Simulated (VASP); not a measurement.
# TiBr in VASP: further runs

The runs below take TiBr through single point, relaxation of cell and atoms, with PBE.

Everything below comes from runs of VASP 6.6.1. Logs are shortened: lines on timing, memory, paths and dates and some standing lists are left out, and cuts for length are marked.

## 1. The cell of the first run

Symmetry: Pm-3m, No. 221, cubic system. The conventional cell has a = 3.273 Å, b = 3.273 Å, c = 3.273 Å, α = 90.00°, β = 90.00°, γ = 90.00°. Ti (site symmetry m-3m) has 8 Br at 2.83 Å and 6 Ti at 3.27 Å within 3.7 Å. Br (site symmetry m-3m) has 8 Ti at 2.83 Å and 6 Br at 3.27 Å within 3.7 Å.

The cell was generated, and may not be a known phase.

## 2. Single point, PBE, collinear spin

INCAR reads:

```
PREC = Accurate ; ENCUT = 520
EDIFF = 1E-6 ; ISMEAR = 0
SIGMA = 0.1 ; LREAL = False
LASPH = True ; NELM = 150
ALGO = Normal ; ISIF = 2
LWAVE = False ; LCHARG = True
ISPIN = 2 ; MAGMOM = 0.69 0
LORBIT = 11 ; LMAXMIX = 4
GGA = PE ; LELF = True
LVHAR = True ; NBANDS = 20
```

KPOINTS reads:

```
regular mesh
0
Gamma
  6 6 6
```

POSCAR reads:

```
TiBr
1.0
    3.2732387236      0.0000000000      0.0000000000
    0.0000000000      3.2732387236      0.0000000000
    0.0000000000      0.0000000000      3.2732387236
Ti Br
1 1
Direct
    0.0000000000      0.0000000000      0.0000000000
    0.5000000000      0.5000000000      0.5000000000
```

Potentials or basis: VASP PAW PBE potentials, release 64 (Ti_sv, Br).

Launch:

```bash
$ cat potpaw_PBE.64/Ti_sv/POTCAR potpaw_PBE.64/Br/POTCAR > POTCAR
$ mpirun -np 1 vasp_std > vasp.out
```

OUTCAR:

```text
PREC = Accurate
   ENCUT = 520
   EDIFF = 1E-6
   ISMEAR = 0
   LREAL = False
   LASPH = True
   NELM = 150
   ISIF = 2
   ISPIN = 2
   LORBIT = 11
   GGA = PE

 ion  position               nearest neighbor table
   1  0.000  0.000  0.000-   2 2.83   2 2.83   2 2.83   2 2.83   2 2.83   2 2.83   2 2.83   2 2.83

   2  0.500  0.500  0.500-   1 2.83   1 2.83   1 2.83   1 2.83   1 2.83   1 2.83   1 2.83   1 2.83

  LATTYP: Found a simple cubic cell.
 ALAT       =     3.2732387236

  Lattice vectors:

 A1 = (   3.2732387236,   0.0000000000,   0.0000000000)
 A2 = (   0.0000000000,   3.2732387236,   0.0000000000)
 A3 = (   0.0000000000,   0.0000000000,   3.2732387236)

Analysis of symmetry for initial positions (statically):
=====================================================================
 Subroutine PRICEL returns:
 Original cell was already a primitive cell.

 Routine SETGRP: Setting up the symmetry group for a
 simple cubic supercell.

 Subroutine GETGRP returns: Found 48 space group operations
 (whereof 48 operations were pure point group operations)
 out of a pool of 48 trial point group operations.

The static configuration has the point symmetry O_h .

Analysis of symmetry for dynamics (positions and initial velocities):
=====================================================================
 Subroutine PRICEL returns:
 Original cell was already a primitive cell.

 Routine SETGRP: Setting up the symmetry group for a
 simple cubic supercell.

 Subroutine GETGRP returns: Found 48 space group operations
 (whereof 48 operations were pure point group operations)
 out of a pool of 48 trial point group operations.

The dynamic configuration has the point symmetry O_h .

Analysis of structural, dynamic, and magnetic symmetry:
=====================================================================
 Subroutine PRICEL returns:
 Original cell was already a primitive cell.

 Routine SETGRP: Setting up the symmetry group for a
 simple cubic supercell.

 Subroutine GETGRP returns: Found 48 space group operations
 (whereof 48 operations were pure point group operations)
 out of a pool of 48 trial point group operations.

The overall configuration has the point symmetry O_h .

 Subroutine INISYM returns: Found 48 space group operations
 (whereof 48 operations are pure point group operations),
 and found     1 'primitive' translations

----------------------------------------------------------------------------------------

                                     Primitive cell

  volume of cell :      35.0698

  direct lattice vectors                    reciprocal lattice vectors
     3.273238724  0.000000000  0.000000000     0.305507812  0.000000000  0.000000000
     0.000000000  3.273238724  0.000000000     0.000000000  0.305507812  0.000000000
     0.000000000  0.000000000  3.273238724     0.000000000  0.000000000  0.305507812

  length of vectors
     3.273238724  3.273238724  3.273238724     0.305507812  0.305507812  0.305507812

  position of ions in fractional coordinates (direct lattice)
     0.000000000  0.000000000  0.000000000
     0.500000000  0.500000000  0.500000000

  ion indices of the primitive-cell ions
   primitive index   ion index
                 1           1
                 2           2

----------------------------------------------------------------------------------------

 KPOINTS: regular mesh

Automatic generation of k-mesh.
 Grid dimensions read from file:
 generate k-points for:    6    6    6

 Generating k-lattice:

  Cartesian coordinates                     Fractional coordinates (reciprocal lattice)
     0.050917969  0.000000000  0.000000000     0.166666667  0.000000000  0.000000000
     0.000000000  0.050917969  0.000000000     0.000000000  0.166666667  0.000000000
     0.000000000  0.000000000  0.050917969     0.000000000  0.000000000  0.166666667

  Length of vectors
     0.050917969  0.050917969  0.050917969

  Shift w.r.t. Gamma in fractional coordinates (k-lattice)
     0.000000000  0.000000000  0.000000000

 Subroutine IBZKPT returns following result:
 ===========================================

 Found     20 irreducible k-points:

 Following reciprocal coordinates:
            Coordinates               Weight
  0.000000  0.000000  0.000000      1.000000
  0.166667  0.000000  0.000000      6.000000
  0.333333  0.000000  0.000000      6.000000
  0.500000  0.000000  0.000000      3.000000
  0.166667  0.166667  0.000000     12.000000
  0.333333  0.166667  0.000000     24.000000
[... 12 lines left out ...]
  0.500000  0.500000  0.333333      6.000000
  0.500000  0.500000  0.500000      1.000000
   k-points           NKPTS =     20   k-points in BZ     NKDIM =     20   number of bands    NBANDS=     20
   number of dos      NEDOS =    301   number of ions     NIONS =      2
   total plane-waves  NPLWV =  13824
   dimension x,y,z NGX =    24 NGY =   24 NGZ =   24
   dimension x,y,z NGXF=    48 NGYF=   48 NGZF=   48
   ions per type =               1   1
   NGX,Y,Z   is equivalent  to a cutoff of  12.19, 12.19, 12.19 a.u.
   NGXF,Y,Z  is equivalent  to a cutoff of  24.38, 24.38, 24.38 a.u.
 SYSTEM =  unknown system
   PREC   = accura    normal or accurate (medium, high low for compatibility)
   ISTART =      0    job   : 0-new  1-cont  2-samecut
   ICHARG =      2    charge: 1-file 2-atom 10-const
   ISPIN  =      2    spin polarized calculation?
   LNONCOLLINEAR =      F non collinear calculations
   LSORBIT =      F    spin-orbit coupling
   LASPH  =      T    aspherical Exc in radial PAW
   ENCUT  =  520.0 eV  38.22 Ry    6.18 a.u.   6.09  6.09  6.09*2*pi/ulx,y,z
   NELM   =    150;   NELMIN=  2; NELMDL= -5     # of ELM steps
   EDIFF  = 0.1E-05   stopping-criterion for ELM
   LREAL  =      F    real-space projection
   EDIFFG = 0.1E-04   stopping-criterion for IOM
   NSW    =      0    number of steps for IOM
   IBRION =     -1    ionic relax: 0-MD 1-quasi-New 2-CG
   NFREE  =      0    steps in history (QN), initial steepest desc. (CG)
   ISIF   =      2    stress and relaxation
   ISYM   =      2    0-nonsym 1-usesym 2-fastsym
   POTIM  = 0.5000    time-step for ionic-motion
   TEBEG  =    0.0;   TEEND  =   0.0 temperature during run
   PSTRESS=    0.0 pullay stress
   NELECT =      19.0000    total number of electrons
   NUPDOWN=      -1.0000    fix difference up-down
   EMIN   =  10.00;   EMAX   =-10.00  energy-range for DOS
   EFERMI =   0.00;   METHOD = LEGACY
   ISMEAR =     0;   SIGMA  =   0.10  broadening in eV -4-tet -1-fermi 0-gaus
   EFERMI_NEDOS =   21; number of points for ismear=-14 and -15
   IALGO  =     38    algorithm
   IMIX   =      4    mixing-type and parameters
     AMIX     =   0.40;   BMIX     =  1.00
     AMIX_MAG =   1.60;   BMIX_MAG =  1.00
  volume/ion in A,a.u.               =      17.53       118.33
  Fermi-wavevector in a.u.,A,eV,Ry     =   1.334591  2.522012 24.233805  1.781134
  Thomas-Fermi vector in A             =   2.463361
   LORBIT       =     11    0 simple, 1 ext, 2 COOP (PROOUT), +10 PAW based schemes
   GGA     = PE    functional components
   LHFCALC =     F    Hartree Fock is set to
   AEXX    =    0.0000 exact exchange contribution
   IVDW    =     0    specifies the selected vdW correction
   LEPSILON=     F    determine dielectric tensor
   LRPA    =     F    only Hartree local field effects (RPA)
 spin polarized calculation
 Gauss-broadening in eV      SIGMA  =   0.10
  energy-cutoff  :      520.00
  volume of cell :       35.07
 maximum number of plane-waves:       968
   NGX = 13   NGY = 13   NGZ = 13

 number of electron      19.0000016 magnetization       0.9330182

 Free energy of the ion-electron system (eV)
  ---------------------------------------------------
  ext. energy  EPLUGINS =         0.00000000
  ---------------------------------------------------
  free energy    TOTEN  =        -9.51887213 eV

  energy without entropy =       -9.50374066  energy(sigma->0) =       -9.51130640

 E-fermi :   9.4955     XC(G=0): -11.3108

 val. band max:        9.4945620578   @ k =   0.5000   0.3333   0.0000
 cond. band min:       9.5036342043   @ k =   0.5000   0.3333   0.3333
 fundamental gap:      0.0090721465
 Fermi energy:         9.4955471106

 spin component 1

 k-point     1 :       0.0000    0.0000    0.0000
  band No.  band energies     occupation
      1     -48.0842      1.00000
      2     -24.3537      1.00000
      3     -24.3537      1.00000
      4     -24.3537      1.00000
      5      -9.7295      1.00000
      6       4.6951      1.00000
[... 12 lines left out ...]
     19      23.1886      0.00000
     20      23.9655      0.00000
[... 415 lines left out ...]
 k-point    20 :       0.5000    0.5000    0.5000
  band No.  band energies     occupation
      1     -48.0535      1.00000
      2     -24.4483      1.00000
      3     -24.4483      1.00000
      4     -24.4483      1.00000
      5      -7.6490      1.00000
      6       1.4214      1.00000
[... 12 lines left out ...]
     19      27.0046      0.00000
     20      27.0047      0.00000
 Fermi energy:         9.4955471106

 spin component 2

 k-point     1 :       0.0000    0.0000    0.0000
  band No.  band energies     occupation
      1     -47.4226      1.00000
      2     -23.6878      1.00000
      3     -23.6878      1.00000
      4     -23.6878      1.00000
      5      -9.6913      1.00000
      6       4.7582      1.00000
[... 12 lines left out ...]
     19      23.6585      0.00000
     20      24.1470      0.00000
[... 415 lines left out ...]
 k-point    20 :       0.5000    0.5000    0.5000
  band No.  band energies     occupation
      1     -47.3916      1.00000
      2     -23.7840      1.00000
      3     -23.7840      1.00000
      4     -23.7840      1.00000
      5      -7.6588      1.00000
      6       1.5739      1.00000
[... 12 lines left out ...]
     19      27.2208      0.00000
     20      27.2214      0.00000

------------------------ aborting loop because EDIFF is reached ----------------------------------------

  FORCE on cell =-STRESS in cart. coord.  units (eV):
  Direction    XX          YY          ZZ          XY          YZ          ZX
  --------------------------------------------------------------------------------------
  -------------------------------------------------------------------------------------
  Total        0.0916277      0.0916277      0.0916277      0.0000000     -0.0000000      0.0000000
  in kB        4.1860492      4.1860492      4.1860492      0.0000000     -0.0000000      0.0000000
  external PRESSURE =       4.1860492 kB  Pullay stress =       0.0000000 kB

 VOLUME and BASIS-vectors are now :
 -----------------------------------------------------------------------------
  energy-cutoff  :      520.00
  volume of cell :       35.07
      direct lattice vectors                 reciprocal lattice vectors
     3.273238724  0.000000000  0.000000000     0.305507812  0.000000000  0.000000000
     0.000000000  3.273238724  0.000000000     0.000000000  0.305507812  0.000000000
     0.000000000  0.000000000  3.273238724     0.000000000  0.000000000  0.305507812

 POSITION                                       TOTAL-FORCE (eV/Angst)
 -----------------------------------------------------------------------------------
      0.00000      0.00000      0.00000         0.000000      0.000000      0.000000
      1.63662      1.63662      1.63662         0.000000      0.000000      0.000000
 -----------------------------------------------------------------------------------
    total drift:                                0.000000      0.000000     -0.000000

  FREE ENERGIE OF THE ION-ELECTRON SYSTEM (eV)
  ---------------------------------------------------
  free  energy   TOTEN  =        -9.5188721333 eV

  energy  without entropy=       -9.5037406615  energy(sigma->0) =       -9.51130640

 total charge

# of ion       s       p       d       tot
------------------------------------------
    1        2.124   6.042   2.083  10.248
    2        1.609   3.185   0.108   4.902
--------------------------------------------------
tot          3.732   9.226   2.191  15.150

 magnetization (x)

# of ion       s       p       d       tot
------------------------------------------
    1        0.013   0.020   0.656   0.689
    2        0.003  -0.043   0.032  -0.008
--------------------------------------------------
tot          0.016  -0.024   0.688   0.681
```

Wall time 9.2 s (1 thread of Intel Xeon 6975P-C (Granite Rapids), shared host); peak memory 0.16 GiB.

Results:

```
Free energy                                           : -9.5189 eV
Pressure                                              : 0.4 GPa
Net moment                                            : 0.93 μB per cell
Site moments                                          : Ti +0.69; Br -0.01 μB
Valence electrons inside the program's atomic spheres : Ti 10.25; Br 4.90
```

Caveat: semilocal functionals often make such compounds metallic where correlation or magnetic order opens a gap, which also shifts bond lengths.

## 3. Single point, PBE, collinear spin

This run uses another cell than the first one, of 17.75 Å³/atom.

INCAR reads:

```
SYSTEM = TiBr
PREC     = Accurate       ! precision mode
ENCUT    = 520            ! plane-wave cutoff, eV
EDIFF    = 1E-7           ! SCF threshold, eV
ISMEAR   = 0              ! smearing method
SIGMA    = 0.1            ! smearing width, eV
LREAL    = .False.        ! projectors in reciprocal space
LASPH    = .True.         ! aspherical terms in the spheres
NELM     = 150            ! most SCF steps
ALGO     = Normal         ! electronic algorithm
ISIF     = 2              ! what is computed and relaxed
LWAVE    = .False.        ! write WAVECAR
LCHARG   = .False.        ! write CHGCAR
ISPIN    = 2              ! spin polarisation
MAGMOM   = 1 0            ! initial moments
LORBIT   = 11             ! projections on sites
LMAXMIX  = 4              ! l up to which the mixer works
GGA      = PE             ! functional
NBANDS   = 20             ! bands
```

KPOINTS reads:

```
regular mesh
0
Gamma
  4 4 6
  0 0 0
```

POSCAR reads:

```
TiBr
1.0
    3.2984639493      0.0000000000      0.0000000000
    0.0000000000      3.2984639493      0.0000000000
    0.0000000000      0.0000000000      3.2636194784
Ti Br
1 1
Direct
    0.0000000000      0.0000000000      0.0000000000
    0.5000000000      0.5000000000      0.5000000000
```

Potentials or basis: VASP PAW PBE potentials, release 64 (Ti_sv, Br).

Launch:

```bash
$ cat potpaw_PBE.64/Ti_sv/POTCAR potpaw_PBE.64/Br/POTCAR > POTCAR
$ mpirun -np 1 vasp_std > vasp.out
```

Wall time 14 s (1 thread of Intel Xeon 6975P-C (Granite Rapids), shared host); peak memory 0.17 GiB.

Results (log left out):

```yaml
Free_energy: -9.4952 eV
Pressure: -0.1 GPa
Net_moment: 0.82 μB per cell
Site_moments: Ti +0.61; Br +0.00 μB
Valence_electrons_inside_the_program's_atomic_spheres: Ti 10.23; Br 4.89
```

Levels at points of the mesh, in eV from the Fermi level:
Spin up:
| k point | band 7 | band 8 | band 9 | band 10 | band 11 | band 12 | band 13 | band 14 |
| --- | --- | --- | --- | --- | --- | --- | --- | --- |
| (0.00, 0.00, 0.00) | -4.83 | -4.68 | -2.20 | -2.18 | -0.27 | 0.78 | 0.78 | 0.79 |
| (0.50, 0.00, 0.00) | -5.00 | -4.85 | -1.31 | 0.98 | 1.25 | 1.77 | 1.84 | 2.63 |
| (0.50, 0.50, 0.00) | -7.97 | -3.68 | -2.47 | -0.23 | -0.23 | -0.17 | 1.67 | 3.07 |
| (0.00, 0.00, 0.50) | -4.97 | -4.97 | -1.29 | 1.02 | 1.34 | 1.74 | 1.74 | 2.55 |
| (0.50, 0.00, 0.50) | -7.93 | -3.79 | -2.41 | -0.32 | -0.31 | -0.23 | 1.72 | 3.16 |
| (0.50, 0.50, 0.50) | -7.98 | -7.98 | 1.27 | 1.29 | 1.29 | 1.73 | 1.79 | 2.19 |
Spin down:
```csv
k point,band 5,band 6,band 7,band 8,band 9,band 10,band 11,band 12,band 13,band 14
"(0.00, 0.00, 0.00)",-19.11,-4.78,-4.78,-4.63,-1.81,-1.78,0.09,1.36,1.48,1.48
"(0.50, 0.00, 0.00)",-18.30,-9.25,-4.89,-4.73,-0.86,1.70,1.70,2.32,2.37,2.89
"(0.50, 0.50, 0.00)",-17.85,-7.88,-7.88,-3.67,-2.03,0.30,0.42,0.42,2.17,3.52
"(0.00, 0.00, 0.50)",-18.25,-9.27,-4.84,-4.84,-0.84,1.60,1.79,2.34,2.34,2.89
"(0.50, 0.00, 0.50)",-17.80,-7.91,-7.83,-3.77,-2.02,0.28,0.29,0.33,2.21,3.62
"(0.50, 0.50, 0.50)",-17.13,-7.91,-7.84,-7.84,1.58,1.58,1.65,2.23,2.28,2.73
```

Caveat: the k points lie up to 0.48 Å⁻¹ apart; semilocal functionals often make such compounds metallic where correlation or magnetic order opens a gap, which also shifts bond lengths.

## 4. Relaxation of cell and atoms, PBE, collinear spin

This run uses another cell than the first one, of 17.75 Å³/atom.

INCAR reads:

```
SYSTEM = TiBr
ALGO = Normal
EDIFF = 1E-6
EDIFFG = -0.04
ENCUT = 600
GGA = PE
IBRION = 2
ISIF = 3
ISMEAR = 0
ISPIN = 2
LASPH = .True.
LCHARG = .False.
LMAXMIX = 4
LORBIT = 11
LREAL = .False.
LWAVE = .False.
MAGMOM = 0.69 0
NELM = 150
NSW = 90
PREC = Accurate
SIGMA = 0.1
```

KPOINTS reads:

```
k-points
0
Gamma
  6 6 6
  0 0 0
```

POSCAR reads:

```
TiBr
1.0
    3.2868491257      0.0000000000      0.0000000000
    0.0000000000      3.2868491257      0.0000000000
    0.0000000000      0.0000000000      3.2868491257
Ti Br
1 1
Direct
    0.0000000000      0.0000000000      0.0000000000
    0.5000000000      0.5000000000      0.5000000000
```

Launch:

```bash
$ cat potpaw_PBE.64/Ti_sv/POTCAR potpaw_PBE.64/Br/POTCAR > POTCAR
$ mpirun -np 1 vasp_std > vasp.out
```

Wall time 22 s (1 thread of Intel Xeon 6975P-C (Granite Rapids), shared host); peak memory 0.18 GiB.

Results (log left out):

| Property | Result |
| --- | --- |
| Free energy | -9.5196 eV |
| Relaxed volume | 17.61 Å³/atom |
| Relaxed cell | a = 3.278 Å, b = 3.278 Å, c = 3.278 Å, α = 90.00°, β = 90.00°, γ = 90.00° |
| Space group after relaxing (to 0.1 Å) | Pm-3m (No. 221) |
| Energy gained by relaxing | 0.2 meV/atom |
| Ionic steps | 2 |
| Pressure after relaxing | 0.1 GPa |
| Net moment | 0.94 μB per cell |
| Site moments | Ti +0.69; Br -0.01 μB |
| Valence electrons inside the program's atomic spheres | Ti 10.24; Br 4.90 |

Step by step:
| step | energy change (eV) | largest force (eV/Å) | pressure (GPa) | volume (Å³) |
| --- | --- | --- | --- | --- |
| 1 | 0.0000 | 0.0000 | -0.50 | 35.51 |
| 2 | -0.0004 | 0.0000 | 0.07 | 35.22 |

Final structure:
```
Ti Br
1.0
     3.27801    0.00000    0.00000
     0.00000    3.27801    0.00000
     0.00000    0.00000    3.27801
Ti Br
1 1
Direct
  0.00000 0.00000 0.00000
  0.50000 0.50000 0.50000
```

Levels at points of the mesh, in eV from the Fermi level:
Spin up:
```
           k point  band 8  band 9  band 10  band 11  band 12  band 13
(0.00, 0.00, 0.00)   -4.80   -2.20    -2.20    -0.24     0.78     0.78
(0.50, 0.00, 0.00)   -4.97   -1.29     0.99     1.35     1.80     1.80
(0.50, 0.50, 0.00)   -3.75   -2.45    -0.29    -0.29    -0.27     1.78
(0.50, 0.50, 0.50)   -8.05    1.26     1.26     1.26     1.84     1.84
```
Spin down:
```csv
k point,band 5,band 6,band 7,band 8,band 9,band 10,band 11,band 12,band 13
"(0.00, 0.00, 0.00)",-19.16,-4.73,-4.73,-4.73,-1.79,-1.79,0.19,1.56,1.56
"(0.50, 0.00, 0.00)",-18.32,-9.29,-4.82,-4.82,-0.82,1.80,1.80,2.47,2.47
"(0.50, 0.50, 0.00)",-17.85,-7.90,-7.90,-3.73,-2.00,0.39,0.44,0.44,2.28
"(0.50, 0.50, 0.50)",-17.15,-7.89,-7.89,-7.89,1.64,1.64,1.64,2.33,2.33
```

Caveat: semilocal functionals often make such compounds metallic where correlation or magnetic order opens a gap, which also shifts bond lengths.

[end of part 1 of 2]
